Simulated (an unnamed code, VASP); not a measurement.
**One calculation of AlFe3B, two programs**

```
Al Fe B
1.0
     3.77815    0.00000    0.00000
     0.00000    3.77815    0.00000
     0.00000    0.00000    3.77815
Al Fe B
1 3 1
Direct
  0.50000 0.50000 0.50000
  0.50000 0.00000 0.00000
  0.00000 0.50000 0.00000
  0.00000 0.00000 0.50000
  0.00000 0.00000 0.00000
```

Alike in both runs: functional PBE; k mesh 10 × 10 × 10; occupations gaussian, width 0.1 eV; no spin polarisation.

The unnamed code relaxed the structure, and its values are those at the end. VASP's run is a single point on that final structure, the one shown.

|  | VASP | unnamed code |
| --- | --- | --- |
| version | VASP 6.6.1 | unnamed code |
| potentials or method | VASP PAW PBE potentials, release 64 (Al, Fe, B) | scalar-relativistic, plane waves, PAW |
| plane-wave cutoff (eV) | 520 | 420 |
| valence electrons in the cell | 30 | 54 |

The unnamed code gave:

| Property | Result |
| --- | --- |
| gap on the k mesh at the Fermi level (eV) | none |
| pressure (GPa) | 0.0 |

What did VASP give for the same quantities?

gap on the k mesh at the Fermi level (eV): none; pressure (GPa): 0.4.

A gap of «none» marks a metal or a gap that the smearing closes. VASP's potentials hold 30 valence electrons a cell and the unnamed code's 54, so a difference there can come from the potentials and not from the codes.

Time and hardware:

|  | unnamed code | VASP |
| --- | --- | --- |
| wall time | 39 s | not given |
| run on | 1 thread | 1 core |
| processor | Arm Neoverse V1 | Intel Xeon 6975P-C (Granite Rapids) |
| launch command | `dft run input.yaml --threads 1 --pin off --max-ram 2560MiB --backend cpu --events-out ev --progress --plain --runs-dir out` | `mpirun -np 1 vasp_std > vasp.out` |

Each run was timed once on a host shared with other jobs, which can slow it. The unnamed code's time covers its whole relaxation, of 5 steps. The unnamed code was a development build.
